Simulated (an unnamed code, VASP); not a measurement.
**ZrSe2: VASP beside the unnamed code**

Contents of INCAR:

```
PREC     = Accurate       # precision mode
ENCUT    = 400            # plane-wave cutoff, eV
EDIFF    = 1E-6           # SCF threshold, eV
ISMEAR   = 0              # smearing method
SIGMA    = 0.1            # smearing width, eV
LREAL    = False          # projectors in reciprocal space
LASPH    = True           # aspherical terms in the spheres
NELM     = 120            # most SCF steps
ALGO     = Normal         # electronic algorithm
ISIF     = 2              # what is computed and relaxed
LWAVE    = False          # write WAVECAR
LCHARG   = False          # write CHGCAR
LDIPOL   = True         
IDIPOL   = 3            
DIPOL    = 0.5 0.5 0.249
GGA      = PE             # functional
IVDW     = 12             # dispersion correction
NBANDS   = 19             # bands
GGA_COMPAT= False        
NELMDL   = -8
```

The input KPOINTS:

```
regular mesh
0
Gamma
  9 9 1
```

File POSCAR:

```
ZrSe2
1.0
    3.6744287316      0.0000000000      0.0000000000
   -1.8372143658      3.1821486259      0.0000000000
    0.0000000000      0.0000000000     24.4404067438
Zr Se
1 2
Direct
    0.0000000000      0.0000000000      0.2493331242
    0.3333333333      0.6666666667      0.3145449263
    0.6666666667      0.3333333333      0.1841213220
```

Input for the unnamed code:

```yaml
crystal:
  lattice:
    - [3.6744287329, 0.0, 0.0]
    - [-1.8372143664, 3.1821486271, 0.0]
    - [0.0, 0.0, 24.4404068512]
  atoms:
    - { symbol: Zr, position: [0.0, 0.0, 0.2493331251] }
    - { symbol: Se, position: [0.3333333333, 0.6666666667, 0.314544929] }
    - { symbol: Se, position: [0.6666666667, 0.3333333333, 0.1841213212] }
basis:
  ecutwfc: 420
kpoints:
  mp_grid: { grid: [9, 9, 1] }
hamiltonian:
  xc: pbe
  pseudopotentials: { kind: paw, paw: { folder: soft_1 } }
  dispersion: d3bj
scf:
  occupations: { method: gaussian, width: 0.1 }
output:
  forces: true
  eigenvalues: true
efield:
  axis: 3
  dipole_correction: true
  ramp_width: 0.04
```

Alike in both runs: task single point; functional PBE; dispersion D3(BJ); k mesh 9 × 9 × 1; occupations gaussian, width 0.1 eV; no spin polarisation.

|  | VASP | unnamed code |
| --- | --- | --- |
| version | VASP 6.6.1 | unnamed code |
| potentials or method | VASP PAW PBE potentials, release 64 (Zr_sv, Se) | scalar-relativistic, plane waves, PAW |
| plane-wave cutoff (eV) | 400 | 420 |
| valence electrons in the cell | 24 | 44 |

The unnamed code gave:

* gap on the k mesh at the Fermi level (eV): 0.21
* least direct gap on the mesh (eV): 1.05
* rms of the force components (eV/Å): 0.187

Task: What did VASP give for the same quantities?

Result: gap on the k mesh at the Fermi level (eV): 0.21; least direct gap on the mesh (eV): 1.05; rms of the force components (eV/Å): 0.197.

Atom by atom the forces differ by 0.011 eV/Å (rms over components). VASP's potentials hold 24 valence electrons a cell and the unnamed code's 44, so a difference there can come from the potentials and not from the codes.

How long it took:

|  | VASP | unnamed code |
| --- | --- | --- |
| wall time | not given | 4.5 s |
| run on | 1 core | 2 threads |
| processor | Intel Xeon Platinum 8375C (Ice Lake) | Arm Neoverse V1 |
| launch command | `mpirun -np 1 vasp_std > vasp.out` | `dft run input.yaml --threads 2 --pin off --max-ram 6144MiB --backend cpu --events-out ev --progress --plain --runs-dir out` |

Each time is that of a single run on a shared host, so it is rough. A time includes anything else that the run computed. The unnamed code was a development build. These times show the scale of the cost.
